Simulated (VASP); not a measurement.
A run of VASP 6.6.1 is set up as follows.

The input INCAR:

```
PREC = Accurate ; ENCUT = 600
EDIFF = 1E-6 ; ISMEAR = 0
SIGMA = 0.02 ; LREAL = F
LASPH = T ; NELM = 120
ALGO = Normal ; ISIF = 2
LWAVE = F ; LCHARG = T
GGA = PE ; LELF = T
LVHAR = T ; NBANDS = 28
GGA_COMPAT = F
```

The input KPOINTS:

```
Automatic mesh
0
Gamma
  8 8 8
```

Contents of POSCAR:

```
BaTiO3
1.0
    4.0194532082      0.0000000000      0.0000000000
    0.0000000000      4.0194532082      0.0000000000
    0.0000000000      0.0000000000      4.0194532082
Ba Ti O
1 1 3
Direct
    0.0000000000      0.0000000000      0.0000000000
    0.5000000000      0.5000000000      0.5000000000
    0.5000000000      0.5000000000      0.0000000000
    0.0000000000      0.5000000000      0.5000000000
    0.5000000000      0.0000000000      0.5000000000
```

Potentials or basis: VASP PAW PBE potentials, release 64 (Ba_sv, Ti_sv, O).

Command:

```bash
$ cat potpaw_PBE.64/Ba_sv/POTCAR potpaw_PBE.64/Ti_sv/POTCAR potpaw_PBE.64/O/POTCAR > POTCAR
$ mpirun -np 1 vasp_std > vasp.out
```

Estimate the band gap on the k mesh.

1.72 eV (least direct gap 1.88 eV).

Estimate the pressure.

1.5 GPa.

Caveat: spin-orbit coupling is left out, which moves the levels of the heavy elements. A k mesh can miss the band edges.

Time and hardware: the PBE single point behind this (5 atoms in its input) took 83 s of wall time on one MPI rank of AMD EPYC 7R43 (Zen 3). The host was shared, so the time is rough.
